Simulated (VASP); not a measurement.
## GaP2: single point with PBE

The system is GaP2.

```xyz
3
Lattice="3.4619 0.0000 0.0000 -1.7309 2.9981 0.0000 0.0000 0.0000 4.8187" Properties=species:S:1:pos:R:3 pbc="T T T"
Ga    0.0000    0.0000    2.4094
P     0.0000    1.9987    0.6583
P     1.7309    0.9994    4.1604
```

The cell was generated, and may not be a known phase.

```
Program             : VASP 6.6.1
Task                : single point
Functional          : PBE
Potentials or basis : VASP PAW PBE potentials, release 64 (Ga_d, P)
Cutoff              : 500 eV
k mesh              : 6 × 6 × 4
Occupations         : gaussian, width 0.2 eV
Spin                : no spin polarisation
```

```yaml
Pressure: 0.0 GPa
Largest_force: 0.018 eV/Å
Band_gap_on_the_k_mesh: zero (an odd number of electrons rules out a gap without spin polarisation)
```

Forces in eV/Å, atoms in the order of the input:
```
Ga   0.000  0.000  0.000
P    0.000  0.000 -0.018
P    0.000  0.000  0.018
```

Stress tensor (GPa, compression positive):
```
 0.11  0.00  0.00
 0.00  0.11  0.00
 0.00  0.00 -0.18
```

Levels at points of the mesh, in eV from the Fermi level:
```
           k point  band 7  band 8  band 9  band 10  band 11  band 12  band 13  band 14  band 15  band 16
(0.00, 0.00, 0.00)   -8.72   -7.41   -1.75    -1.75     0.94     0.94     1.18     3.89     7.10     7.10
(0.50, 0.00, 0.00)  -10.54   -5.14   -4.37    -3.91    -3.91    -2.46     1.66     2.55     4.28     4.88
(0.00, 0.00, 0.50)  -11.36   -2.25   -1.71    -1.71    -1.05     1.50     1.50     2.73     4.79     4.79
(0.50, 0.00, 0.50)  -10.31   -6.88   -6.88    -3.48    -0.85    -0.42     0.19     3.83     4.42     5.56
```

It took 14 s on 1 thread of Intel Xeon 8481C, on a shared host, peak memory 0.17 GiB.

Caveat: an odd number of electrons without spin polarisation forces a metal; a magnetic or distorted state may lie lower.
